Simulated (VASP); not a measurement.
**Be2C: single point with PBE**

Crystal: Be2C.

```
CELL_PARAMETERS angstrom
0.00000 4.33000 4.33000
4.33000 0.00000 4.33000
4.33000 4.33000 0.00000
ATOMIC_POSITIONS crystal
C 0.99032 0.00808 0.99635
C 0.99908 0.00303 0.49640
C 0.99598 0.51106 0.00145
C 0.99695 0.50144 0.49609
C 0.49294 0.99570 0.01179
C 0.50081 0.00232 0.48740
C 0.50375 0.49895 0.00177
C 0.49747 0.50013 0.49883
Be 0.37590 0.37897 0.36301
Be 0.36692 0.38087 0.87860
Be 0.37386 0.86592 0.38528
Be 0.37123 0.88221 0.87649
Be 0.87162 0.37656 0.38034
Be 0.88048 0.38456 0.87476
Be 0.88351 0.86613 0.37685
Be 0.87268 0.87188 0.88273
Be 0.11165 0.12116 0.13352
Be 0.12314 0.13125 0.62994
Be 0.12405 0.62900 0.11921
Be 0.12698 0.61717 0.62631
Be 0.62971 0.11910 0.13175
Be 0.62570 0.13071 0.61648
Be 0.63200 0.62561 0.12894
Be 0.62918 0.61675 0.62820
```

This cell differs from its parent crystal: atoms moved at random.

```json
{
  "Program": "VASP 6.6.1",
  "Task": "single point",
  "Functional": "PBE",
  "Potentials or basis": "VASP PAW PBE potentials, release 64 (C, Be)",
  "Cutoff": "460 eV",
  "k mesh": "1 × 1 × 1",
  "Occupations": "gaussian, width 0.03 eV",
  "Spin": "no spin polarisation"
}
```

```json
{
  "Pressure": "12.2 GPa",
  "Largest force": "1.140 eV/Å"
}
```

Forces in eV/Å, atoms in the order of the input:
```
C   -0.263  0.272  0.680
C   -0.047 -0.315 -0.460
C   -0.609 -0.365  0.296
C    0.446  0.486  0.069
C   -0.494 -0.688 -0.091
C    0.770  0.517 -0.129
C    0.043 -0.562  0.296
C    0.228  0.185 -0.646
Be  -0.201  0.437 -0.037
Be  -0.462  0.904 -0.011
Be   0.160 -0.623  0.705
Be  -0.266  0.701  0.040
Be  -0.505  0.334 -0.062
Be  -0.172 -0.438 -0.991
Be   0.606 -0.275 -0.204
Be   0.110 -0.675  0.100
Be   0.071  1.009  0.525
Be  -0.689 -0.022 -0.194
Be   0.153  0.420  0.219
Be   0.342 -0.042  0.492
Be   0.120 -0.679 -0.011
Be   0.018  0.535 -0.443
Be   0.338 -0.853 -0.319
Be   0.301 -0.264  0.176
```

Stress tensor (GPa, compression positive):
```
12.09  0.14 -0.08
 0.14 12.16 -0.50
-0.08 -0.50 12.27
```

Levels at points of the mesh, in eV from the Fermi level:
```csv
k point,band 29,band 30,band 31,band 32,band 33,band 34,band 35,band 36
"(0.00, 0.00, 0.00)",-2.07,-0.32,-0.28,-0.25,0.25,0.42,0.55,3.18
```

It took 6.3 s on 8 MPI ranks on AMD EPYC 7R43 64-Core Processor (Zen 3), on a shared host, peak memory 0.13 GiB a rank.

Caveat: the k points lie up to 1.26 Å⁻¹ apart; the cell differs from its parent crystal (atoms moved at random); the cutoff is under 1.25 times the usual one of these potentials, so pressure, stress and relaxed cells hold a basis-set (Pulay) error; forces of over 1 eV/Å act on the atoms, so gaps and moduli don't describe the material at rest.
